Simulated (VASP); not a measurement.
# BiBrO (Pmmn) in VASP: single point with LDA

Aim: the single point of BiBrO with LDA.

Program: VASP 6.6.1. These are calculated values, not measurements. Logs are shortened: lines on timing, memory, paths and dates and some standing lists are left out, and cuts for length are marked.

**1. The cell of the first run**

The structure is orthorhombic, space group Pmmn (No. 59). The conventional cell has a = 3.902 Å, b = 4.290 Å, c = 7.019 Å, α = 90.00°, β = 90.00°, γ = 90.00°. Bi (site symmetry mm2) has 4 O at 2.24 to 2.41 Å within 3.0 Å. Within 4.1 Å of Br (site symmetry mm2) lie 4 O at 3.13 to 3.25 Å and 6 Bi at 3.19 to 3.55 Å and 6 Br at 3.60 to 3.90 Å. Within 3.0 Å of O (site symmetry mm2) lie 4 Bi at 2.24 to 2.41 Å and 4 O at 2.90 Å.

**2. Single point, LDA**

The input, INCAR:

```
SYSTEM = BiBrO
PREC = Accurate
ENCUT = 520
EDIFF = 1E-7
ISMEAR = 0
SIGMA = 0.05
LREAL = .False.
LASPH = .True.
NELM = 60
ALGO = Normal
ISIF = 2
LWAVE = .False.
LCHARG = .True.
GGA = CA
LELF = .True.
LVHAR = .True.
NBANDS = 37
```

The input, KPOINTS:

```
regular mesh
0
Gamma
  8 8 4
  0 0 0
```

The input, POSCAR:

```
BiBrO
1.0
    3.9020282372      0.0000000000      0.0000000000
    0.0000000000      4.2902897533      0.0000000000
    0.0000000000      0.0000000000      7.0192090006
Bi Br O
2 2 2
Direct
    0.0000000000      0.5000000000      0.1575579020
    0.5000000000      0.0000000000      0.8424420980
    0.0000000000      0.5000000000      0.6517216503
    0.5000000000      0.0000000000      0.3482783497
    0.0000000000      0.0000000000      0.0000000000
    0.5000000000      0.5000000000      0.0000000000
```

Potentials or basis: VASP PAW LDA potentials, release 64 (Bi_d, Br, O).

The run is started by

```bash
> cat potpaw_LDA.64/Bi_d/POTCAR potpaw_LDA.64/Br/POTCAR potpaw_LDA.64/O/POTCAR > POTCAR
> mpirun -np 1 vasp_std > vasp.out
```

OUTCAR:

```text
SYSTEM = BiBrO
   PREC = Accurate
   ENCUT = 520
   EDIFF = 1E-7
   ISMEAR = 0
   LREAL = .False.
   LASPH = .True.
   NELM = 60
   ISIF = 2
   GGA = CA

 ion  position               nearest neighbor table
   1  0.000  0.500  0.158-   6 2.24   6 2.24   5 2.41   5 2.41   4 3.19   4 3.19   4 3.19   4 3.19
                             2 3.65   2 3.65   2 3.65   2 3.65
   2  0.500  0.000  0.842-   5 2.24   5 2.24   6 2.41   6 2.41   3 3.19   3 3.19   3 3.19   3 3.19
                             1 3.65   1 3.65   1 3.65   1 3.65
   3  0.000  0.500  0.652-   2 3.19   2 3.19   2 3.19   2 3.19
   4  0.500  0.000  0.348-   1 3.19   1 3.19   1 3.19   1 3.19
   5  0.000  0.000  0.000-   2 2.24   2 2.24   1 2.41   1 2.41
   6  0.500  0.500  0.000-   1 2.24   1 2.24   2 2.41   2 2.41

  LATTYP: Found a simple orthorhombic cell.
 ALAT       =     3.9020282372
 B/A-ratio  =     1.0995024876
 C/A-ratio  =     1.7988616622

  Lattice vectors:

 A1 = (   3.9020282372,   0.0000000000,   0.0000000000)
 A2 = (   0.0000000000,   4.2902897533,   0.0000000000)
 A3 = (   0.0000000000,   0.0000000000,   7.0192090006)

Analysis of symmetry for initial positions (statically):
=====================================================================
 Subroutine PRICEL returns:
 Original cell was already a primitive cell.

 Routine SETGRP: Setting up the symmetry group for a
 simple orthorhombic supercell.

 Subroutine GETGRP returns: Found  8 space group operations
 (whereof  4 operations were pure point group operations)
 out of a pool of  8 trial point group operations.

The static configuration has the point symmetry C_2v.
 The point group associated with its full space group is D_2h.

Analysis of symmetry for dynamics (positions and initial velocities):
=====================================================================
 Subroutine PRICEL returns:
 Original cell was already a primitive cell.

 Routine SETGRP: Setting up the symmetry group for a
 simple orthorhombic supercell.

 Subroutine GETGRP returns: Found  8 space group operations
 (whereof  4 operations were pure point group operations)
 out of a pool of  8 trial point group operations.

The dynamic configuration has the point symmetry C_2v.
 The point group associated with its full space group is D_2h.

 Subroutine INISYM returns: Found  8 space group operations
 (whereof  4 operations are pure point group operations),
 and found     1 'primitive' translations

----------------------------------------------------------------------------------------
[... 106 lines left out ...]
   NFREE  =      0    steps in history (QN), initial steepest desc. (CG)
   ISIF   =      2    stress and relaxation
   ISYM   =      2    0-nonsym 1-usesym 2-fastsym
   POTIM  = 0.5000    time-step for ionic-motion
   TEBEG  =    0.0;   TEEND  =   0.0 temperature during run
   PSTRESS=    0.0 pullay stress
   NELECT =      56.0000    total number of electrons
   NUPDOWN=      -1.0000    fix difference up-down
   EMIN   =  10.00;   EMAX   =-10.00  energy-range for DOS
   EFERMI =   0.00;   METHOD = LEGACY
   ISMEAR =     0;   SIGMA  =   0.05  broadening in eV -4-tet -1-fermi 0-gaus
   EFERMI_NEDOS =   21; number of points for ismear=-14 and -15
   IALGO  =     38    algorithm
   IMIX   =      4    mixing-type and parameters
     AMIX     =   0.40;   BMIX     =  1.00
     AMIX_MAG =   1.60;   BMIX_MAG =  1.00
  volume/ion in A,a.u.               =      19.58       132.16
  Fermi-wavevector in a.u.,A,eV,Ry     =   1.278741  2.416469 22.247939  1.635177
  Thomas-Fermi vector in A             =   2.411266
   LORBIT       =      0    0 simple, 1 ext, 2 COOP (PROOUT), +10 PAW based schemes
   GGA     = CA    functional components
   LHFCALC =     F    Hartree Fock is set to
   AEXX    =    0.0000 exact exchange contribution
   IVDW    =     0    specifies the selected vdW correction
   LEPSILON=     F    determine dielectric tensor
   LRPA    =     F    only Hartree local field effects (RPA)
 non-spin polarized calculation
 Gauss-broadening in eV      SIGMA  =   0.05
  energy-cutoff  :      520.00
  volume of cell :      117.51
 maximum number of plane-waves:      3190
 NGX is ok and might be reduce to    30

 number of electron      55.9999996 magnetization

 Free energy of the ion-electron system (eV)
  ---------------------------------------------------
  ext. energy  EPLUGINS =         0.00000000
  ---------------------------------------------------
  free energy    TOTEN  =       -31.49119705 eV

  energy without entropy =      -31.49119705  energy(sigma->0) =      -31.49119705

 E-fermi :   4.9580     XC(G=0): -10.7384

 val. band max:        4.7170412483   @ k =   0.2500   0.0000   0.0000
 cond. band min:       6.1541731326   @ k =   0.0000   0.0000   0.5000
 fundamental gap:      1.4371318844
 Fermi energy:         4.9579546834

 k-point     1 :       0.0000    0.0000    0.0000
  band No.  band energies     occupation
      1     -17.5049      2.00000
      2     -17.3257      2.00000
      3     -17.3074      2.00000
      4     -17.3056      2.00000
      5     -17.2787      2.00000
      6     -17.2522      2.00000
[... 949 lines left out ...]
     36      13.8879      0.00000
     37      14.8257      0.00000

 [... further k-points ...]

------------------------ aborting loop because EDIFF is reached ----------------------------------------

  FORCE on cell =-STRESS in cart. coord.  units (eV):
  Direction    XX          YY          ZZ          XY          YZ          ZX
  --------------------------------------------------------------------------------------
  -------------------------------------------------------------------------------------
  Total        1.0184503     -4.9083541      2.8197996      0.0000000      0.0000000      0.0000000
  in kB       13.8862582    -66.9239026     38.4471026      0.0000000      0.0000000      0.0000000
  external PRESSURE =      -4.8635139 kB  Pullay stress =       0.0000000 kB

 VOLUME and BASIS-vectors are now :
 -----------------------------------------------------------------------------
  energy-cutoff  :      520.00
  volume of cell :      117.51
      direct lattice vectors                 reciprocal lattice vectors
     3.902028237  0.000000000  0.000000000     0.256276977  0.000000000  0.000000000
     0.000000000  4.290289753  0.000000000     0.000000000  0.233084490  0.000000000
     0.000000000  0.000000000  7.019209001     0.000000000  0.000000000  0.142466195

 POSITION                                       TOTAL-FORCE (eV/Angst)
 -----------------------------------------------------------------------------------
      0.00000      2.14514      1.10593         0.000000      0.000000      0.771823
      1.95101      0.00000      5.91328         0.000000      0.000000     -0.771823
      0.00000      2.14514      4.57457         0.000000      0.000000     -0.212811
      1.95101      0.00000      2.44464         0.000000      0.000000      0.212811
      0.00000      0.00000      0.00000         0.000000      0.000000      0.488861
      1.95101      2.14514      0.00000         0.000000      0.000000     -0.488861
 -----------------------------------------------------------------------------------
    total drift:                                0.000000      0.000000      0.000000

  FREE ENERGIE OF THE ION-ELECTRON SYSTEM (eV)
  ---------------------------------------------------
  free  energy   TOTEN  =       -31.4911970513 eV

  energy  without entropy=      -31.4911970513  energy(sigma->0) =      -31.49119705
```

It took 8.6 min on 1 thread of Intel Xeon 8481C, shared host; peak memory 0.38 GiB.

What came out:

```yaml
Free_energy: -31.4912 eV
Pressure: -0.5 GPa
Largest_force: 0.772 eV/Å
Band_gap_on_the_k_mesh: 1.44 eV (least direct gap 1.54 eV)
```

Forces on the atoms (eV/Å):
```
Bi   0.000  0.000  0.772
Bi   0.000  0.000 -0.772
Br   0.000  0.000 -0.213
Br   0.000  0.000  0.213
O    0.000  0.000  0.489
O    0.000  0.000 -0.489
```

Stress tensor (GPa, compression positive):
```
 1.39  0.00  0.00
 0.00 -6.69  0.00
 0.00  0.00  3.84
```

Levels at points of the mesh, in eV from the valence-band top:
| k point | band 26 | band 27 | band 28 | band 29 | band 30 | band 31 |
| --- | --- | --- | --- | --- | --- | --- |
| (0.00, 0.00, 0.00) | -0.98 | -0.74 | -0.57 | 2.42 | 3.63 | 4.71 |
| (0.50, 0.00, 0.00) | -0.67 | -0.40 | -0.40 | 4.05 | 4.05 | 4.31 |
| (0.00, 0.50, 0.00) | -0.55 | -0.16 | -0.16 | 4.16 | 4.16 | 4.78 |
| (0.50, 0.50, 0.00) | -0.48 | -0.27 | -0.27 | 3.72 | 3.72 | 5.47 |
| (0.00, 0.00, 0.50) | -0.12 | -0.11 | -0.11 | 1.44 | 2.05 | 4.60 |
| (0.50, 0.00, 0.50) | -0.94 | -0.04 | -0.04 | 3.92 | 3.92 | 4.19 |
| (0.00, 0.50, 0.50) | -0.50 | -0.07 | -0.07 | 3.78 | 3.78 | 4.24 |
| (0.50, 0.50, 0.50) | -1.48 | -1.24 | -1.24 | 4.24 | 4.24 | 5.14 |

Caveat: the cell differs from its parent crystal (strain +e along x and -e along y -0.0500, strain +e along z and -e/2 along x and y -0.1100); the stress differs along the axes, from -7 to 4 GPa; spin-orbit coupling is left out, which moves the levels of the heavy elements.
